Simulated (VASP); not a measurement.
Here is a VASP 6.6.1 calculation.

Contents of INCAR:

```
  PREC = Accurate
  ENCUT = 500
  EDIFF = 1E-7
  ISMEAR = 0
  SIGMA = 0.1
  LREAL = F
  LASPH = T
  NELM = 120
  ALGO = Normal
  ISIF = 4
  LWAVE = F
  LCHARG = F
  GGA = PE
  IBRION = 2
  NSW = 50
  EDIFFG = -0.01
  GGA_COMPAT = F
  NELMIN = 4
```

Contents of KPOINTS:

```
regular mesh
0
Gamma
  12 12 4
```

POSCAR

```
Ag
1.0
    2.9168377026      0.0000000000      0.0000000000
   -1.4584188513      2.5260555491      0.0000000000
    0.0000000000      0.0000000000     11.7529459062
Ag
5
Direct
    0.6666666667      0.3333333333      0.8003994741
    0.0000000000      0.0000000000      0.0000000000
    0.3333333333      0.6666666667      0.1996005259
    0.6666666667      0.3333333333      0.3997431236
    0.3333333333      0.6666666667      0.6002568764
```

Potentials or basis: VASP PAW PBE potentials, release 64 (Ag).

Launch:

```console
$ cat potpaw_PBE.64/Ag/POTCAR > POTCAR
$ mpirun -np 1 vasp_std > vasp.out
```

(1) Predict the band gap on the k mesh.

Answers

(1) zero (an odd number of electrons rules out a gap without spin polarisation).

The PBE cell relaxation behind this (5 atoms in its input) needed 7.3 min (wall time) on one MPI rank of virtual AMD Turin. The host was shared, so the time is rough.
